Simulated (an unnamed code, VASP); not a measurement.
One calculation of B26P27C, two programs

```
C B P
1.0
     0.00000    6.80700    6.80700
     6.80700    0.00000    6.80700
     6.80700    6.80700    0.00000
C B P
1 26 27
Direct
  0.00000 0.00000 0.00000
  0.99924 0.99924 0.33275
  0.99924 0.99924 0.66877
  0.99924 0.33275 0.99924
  0.99988 0.33337 0.33337
  0.99924 0.33275 0.66877
  0.99924 0.66877 0.99924
  0.99924 0.66877 0.33275
  0.99985 0.66672 0.66672
  0.33275 0.99924 0.99924
  0.33337 0.99988 0.33337
  0.33275 0.99924 0.66877
  0.33337 0.33337 0.99988
  0.33337 0.33337 0.33337
  0.33329 0.33329 0.66671
  0.33275 0.66877 0.99924
  0.33329 0.66671 0.33329
  0.33329 0.66671 0.66671
  0.66877 0.99924 0.99924
  0.66877 0.99924 0.33275
  0.66672 0.99985 0.66672
  0.66877 0.33275 0.99924
  0.66671 0.33329 0.33329
  0.66671 0.33329 0.66671
  0.66672 0.66672 0.99985
  0.66671 0.66671 0.33329
  0.66672 0.66672 0.66672
  0.08262 0.08262 0.08262
  0.08384 0.08384 0.41616
  0.08262 0.08262 0.75213
  0.08384 0.41616 0.08384
  0.08384 0.41616 0.41616
  0.08324 0.41694 0.74991
  0.08262 0.75213 0.08262
  0.08324 0.74991 0.41694
  0.08324 0.74991 0.74991
  0.41616 0.08384 0.08384
  0.41616 0.08384 0.41616
  0.41694 0.08324 0.74991
  0.41616 0.41616 0.08384
  0.41670 0.41670 0.41670
  0.41670 0.41670 0.74989
  0.41694 0.74991 0.08324
  0.41670 0.74989 0.41670
  0.41694 0.74991 0.74991
  0.75213 0.08262 0.08262
  0.74991 0.08324 0.41694
  0.74991 0.08324 0.74991
  0.74991 0.41694 0.08324
  0.74989 0.41670 0.41670
  0.74991 0.41694 0.74991
  0.74991 0.74991 0.08324
  0.74991 0.74991 0.41694
  0.75000 0.75000 0.75000
```

Alike in both runs: functional PBE; k mesh 3 × 3 × 3; occupations fermi-dirac, width 0.01 eV; collinear spin.

The unnamed code relaxed the structure, and its values are those at the end. VASP's run is a single point on that final structure, the one shown.

```csv
,VASP,unnamed code
version,VASP 6.6.1,unnamed code
potentials or method,"VASP PAW PBE potentials, release 64 (C, B, P)","plane-wave PAW, scalar-relativistic"
plane-wave cutoff (eV),520,420
valence electrons in the cell,217,217
```

```tsv
	VASP	unnamed code	unnamed code less VASP
pressure (GPa)	-0.3	0.0	+0.22
rms of the force components (eV/Å)	0.008	0.007	-0.0008
net moment per atom (μB)	0.00	0.00	0.000
```

The unnamed code's warnings: stress scf threshold loose.

Run times:

|  | unnamed code | VASP |
| --- | --- | --- |
| wall time | 152 s | not given |
| run on | 4 threads | 1 MPI rank |
| processor | Arm Neoverse V2 | Intel Xeon Platinum 8481C (Sapphire Rapids) |
| GPUs | none | 1 NVIDIA H100 GPU |
| launch command | `dft run input.yaml --threads 4 --pin off --max-ram 8192MiB --backend cpu --events-out ev --progress --plain --runs-dir out` | `mpirun -np 1 vasp_std > vasp.out` |

Each run was timed once on a shared host, so it is rough. The unnamed code's time covers its whole relaxation, of 4 steps. The unnamed code was a development build.
